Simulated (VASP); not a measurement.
Wanted: the native input for a VASP 6.6.1 run.

```
Task                   : single point
Functional             : r2SCAN
Potentials or basis    : VASP PAW PBE potentials, release 64 (Co)
Cutoff                 : 520 eV
k mesh                 : 16 × 16 × 16
Occupations            : fermi-dirac, width 0.1 eV
Spin                   : no spin polarisation
Dipole correction      : no
Further INCAR settings : ALGO = Normal; EDIFF = 1e-07; NBANDS = 10
```

The system is Co.

```
Co
1.0
    -1.36512    1.36512    1.36512
     1.36512   -1.36512    1.36512
     1.36512    1.36512   -1.36512
Co
1
Direct
  0.00000 0.00000 0.00000
```

This isn't the form of Co at room conditions, which is hcp.

These files were run (other wordings do the same):

POSCAR

```
Co
1.0
   -1.3651217203      1.3651217203      1.3651217203
    1.3651217203     -1.3651217203      1.3651217203
    1.3651217203      1.3651217203     -1.3651217203
Co
1
Direct
    0.0000000000      0.0000000000      0.0000000000
```

INCAR.step1

```
SYSTEM = Co
ALGO = Normal
EDIFF = 1E-4
ENCUT = 520
GGA = PE
ISMEAR = -1
LASPH = .TRUE.
LCHARG = .FALSE.
LREAL = .FALSE.
LWAVE = .TRUE.
NBANDS = 10
NELM = 80
PREC = Accurate
SIGMA = 0.1
```

INCAR.step2

```
SYSTEM = Co
ALGO = Normal
EDIFF = 1E-7
ENCUT = 520
ISIF = 2
ISMEAR = -1
ISTART = 1
LASPH = .TRUE.
LCHARG = .TRUE.
LELF = .TRUE.
LMIXTAU = .TRUE.
LREAL = .FALSE.
LVHAR = .TRUE.
LWAVE = .FALSE.
METAGGA = R2SCAN
NBANDS = 10
NELM = 80
PREC = Accurate
SIGMA = 0.1
```

KPOINTS

```
k-points
0
G
  16 16 16
  0 0 0
```

Potentials or basis: VASP PAW PBE potentials, release 64 (Co).

The run is started by

```console
$ cat potpaw_PBE.64/Co/POTCAR > POTCAR
$ cp INCAR.step1 INCAR
$ mpirun -np 1 vasp_std > vasp.out
$ cp INCAR.step2 INCAR
$ mpirun -np 1 vasp_std > vasp.out
```

Results of the run:

- Pressure: 0.2 GPa
- Band gap on the k mesh: zero (an odd number of electrons rules out a gap without spin polarisation)

Caveat: the PAW data sets were made with another functional, which shifts forces and pressure a little; the run has no spin polarisation.

It took 36 s on 1 thread of AMD EPYC 9R45 (Zen 5), with other jobs on the host, peak memory 0.1 GiB.
